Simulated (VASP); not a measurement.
Write the native input for VASP 6.6.1 that does the following.

```
Task                   : single point
Functional             : PBE
Potentials or basis    : VASP PAW PBE potentials, release 64 (Cr_pv)
Cutoff                 : 520 eV
k mesh                 : 24 × 24 × 24
Occupations            : gaussian, width 0.15 eV
Spin                   : no spin polarisation
Dipole correction      : no
Further INCAR settings : ALGO = Fast; EDIFF = 1e-06; NBANDS = 12
```

The structure of Cr lies in POSCAR:

```
Cr
1.0
   -1.3842720000      1.3842720000      1.4419500000
    1.3842720000     -1.3842720000      1.4419500000
    1.3842720000      1.3842720000     -1.4419500000
Cr
1
Direct
    0.0000000000      0.0000000000      0.0000000000
```

This cell differs from its parent crystal: strain -0.040 along x and y, +0.000 along z.

These files were run (other wordings do the same):

INCAR

```
SYSTEM = Cr
PREC = Accurate
ENCUT = 520
EDIFF = 1E-6
ISMEAR = 0
SIGMA = 0.15
LREAL = .False.
LASPH = .True.
NELM = 60
ALGO = Fast
ISIF = 2
LWAVE = .False.
LCHARG = .True.
GGA = PE
LELF = .True.
LVHAR = .True.
NBANDS = 12
```

KPOINTS

```
Automatic mesh
0
Gamma
  24 24 24
  0 0 0
```

Potentials or basis: VASP PAW PBE potentials, release 64 (Cr_pv).

The run is started by

```console
$ cat potpaw_PBE.64/Cr_pv/POTCAR > POTCAR
$ mpirun -np 1 vasp_std > vasp.out
```

It gave:

```json
{
  "Pressure": "12.5 GPa",
  "Band gap on the k mesh": "zero (band 6 reaches 14.16 eV, above the bottom of band 7 at 10.84 eV)"
}
```

Caveat: the cell differs from its parent crystal (strain -0.040 along x and y, +0.000 along z); the run has no spin polarisation.

Wall time 45 s on 1 thread of Intel(R) Xeon(R) 6975P-C (Granite Rapids), on a shared host, peak memory 0.24 GiB.
